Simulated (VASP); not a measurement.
GeCCl2, a slab with vacuum:

```
C Ge Cl
1.0
     3.37072    0.00000    0.00000
    -1.68536    2.91913    0.00000
     0.00000    0.00000   32.75747
C Ge Cl
1 1 2
Direct
  0.33333 0.66667 0.31377
  0.66667 0.33333 0.29563
  0.33333 0.66667 0.36902
  0.66667 0.33333 0.23073
```

Base run:

- Program: VASP 6.6.1
- Functional: r2SCAN
- Potentials or basis: VASP PAW PBE potentials, release 64 (C, Ge_d, Cl)
- Cutoff: 580 eV
- k mesh: 6 × 6 × 1
- Occupations: gaussian, width 0.01 eV
- Spin: no spin polarisation

Its results: band gap on the k mesh 2.03 eV; largest force 0.084 eV/Å.

Q: The run is repeated on the same cell with these changes: functional from r2SCAN to PBE; cutoff from 580 eV to 520 eV; further incar settings from ALGO = Normal; EDIFF = 1e-06; NBANDS = 24 to ALGO = Normal; EDIFF = 1e-06; NBANDS = 24; NELMDL = -8. What comes out?

A: Band gap on the k mesh 1.76 eV; largest force 0.320 eV/Å.

Caveats: the PAW data sets were made with another functional, which shifts forces and pressure a little (at least some runs).

Wall-clock times with 4 atoms in the input: PBE single point, 2.8 min; r2SCAN single point, 9.4 min. They ran on one MPI rank of Intel Xeon 8481C. Launch command: `mpirun -np 1 vasp_std > vasp.out`. Each time covers all that its run computed. The hosts were shared, so the times are rough.
